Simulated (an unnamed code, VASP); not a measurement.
## One calculation of LiEu2CrCl6, two programs

The input INCAR:

```
SYSTEM = LiEu2CrCl6
PREC = Accurate
ENCUT = 520
EDIFF = 1E-7
ISMEAR = -1
SIGMA = 0.1
LREAL = .False.
LASPH = .True.
NELM = 150
ALGO = Normal
ISIF = 2
LWAVE = .False.
LCHARG = .False.
ISPIN = 2
MAGMOM = 7.75 7.75 0 -1.44 -0.01 -0.01 -0.01 -0.01 -0.01 -0.01
LORBIT = 11
LMAXMIX = 6
GGA = PE
NBANDS = 60
```

Contents of KPOINTS:

```
regular mesh
0
Gamma
  4 4 4
  0 0 0
```

The input POSCAR:

```
LiEu2CrCl6
1.0
    0.0000000000      4.8654998900      4.8654998900
    4.8654998900      0.0000000000      4.8654998900
    4.8654998900      4.8654998900      0.0000000000
Eu Li Cr Cl
2 1 1 6
Direct
    0.2500000000      0.2500000000      0.2500000000
    0.7500000000      0.7500000000      0.7500000000
    0.5000000000      0.5000000000      0.5000000000
    0.0000000000      0.0000000000      0.0000000000
    0.2313500000      0.7686500000      0.7686500000
    0.7686500000      0.2313500000      0.7686500000
    0.7686500000      0.2313500000      0.2313500000
    0.2313500000      0.7686500000      0.2313500000
    0.7686500000      0.7686500000      0.2313500000
    0.2313500000      0.2313500000      0.7686500000
```

Input for the unnamed code:

```yaml
crystal:
  lattice:
    - [0.0, 4.86549989, 4.86549989]
    - [4.86549989, 0.0, 4.86549989]
    - [4.86549989, 4.86549989, 0.0]
  atoms:
    - { symbol: Eu, position: [0.25, 0.25, 0.25] }
    - { symbol: Eu, position: [0.75, 0.75, 0.75] }
    - { symbol: Li, position: [0.5, 0.5, 0.5] }
    - { symbol: Cr, position: [0.0, 0.0, 0.0] }
    - { symbol: Cl, position: [0.23135, 0.76865, 0.76865] }
    - { symbol: Cl, position: [0.76865, 0.23135, 0.76865] }
    - { symbol: Cl, position: [0.76865, 0.23135, 0.23135] }
    - { symbol: Cl, position: [0.23135, 0.76865, 0.23135] }
    - { symbol: Cl, position: [0.76865, 0.76865, 0.23135] }
    - { symbol: Cl, position: [0.23135, 0.23135, 0.76865] }
kpoints:
  mp_grid: { grid: [4, 4, 4], shift: [0, 0, 0] }
  band_path:
    path:
      - [0.0, 0.0, 0.0]
      - [0.5, 0.0, 0.5]
      - [0.625, 0.25, 0.625]
      - [0.375, 0.375, 0.75]
      - [0.0, 0.0, 0.0]
      - [0.5, 0.5, 0.5]
      - [0.5, 0.25, 0.75]
      - [0.5, 0.0, 0.5]
    npoints: 8
magnetization:
  spin_polarized: true
scf:
  occupations: { method: fermi_dirac }
  lower_state_search: "off"
  max_iter: 200
hamiltonian:
  pseudopotentials: { kind: paw }
  xc: pbe
basis:
  ecutwfc: 420
  fft_grid_basis: typed
output:
  forces: true
  stress: true
  eigenvalues: true
  bader: true
  populations: true
  elf: true
  write_potential: true
  volumetric_format: npy
  dos:
    e_range: [-12, 8]
    de: 0.05
    projected: { site_lists: { Cl: [Cl], Cr: [Cr], Eu: [Eu], Li: [Li] } }
checkpoint:
  read: saved_state
```

Alike in both runs: task single point; functional PBE; k mesh 4 × 4 × 4; collinear spin.

|  | VASP | unnamed code |
| --- | --- | --- |
| version | VASP 6.6.1 | unnamed code |
| potentials or method | VASP PAW PBE potentials, release 64 (Eu, Li_sv, Cr_pv, Cl), cutoff 520 eV | PAW plane waves |
| occupations | fermi-dirac, width 0.1 eV | fermi-dirac |
| valence electrons in the cell | 91 | 93 |

|  | VASP | unnamed code | unnamed code less VASP |
| --- | --- | --- | --- |
| rms of the force components (eV/Å) | 0.712 | 0.706 | -0.0051 |
| net moment per atom (μB) | 1.29 | 1.29 | 0.000 |
| size of the moment on the site where the two differ most (μB) | 6.77 | 7.05 | +0.276 |

Site moments also hang on the region over which each program counts them. Atom by atom the forces differ by 0.005 eV/Å (rms over components). VASP's potentials hold 91 valence electrons a cell and the unnamed code's 93, so a difference there can come from the potentials and not from the codes.

Spin-orbit coupling is off throughout. Noted on VASP's run: the cutoff is under 1.25 times that of the potentials, so the pressure is a little rough.
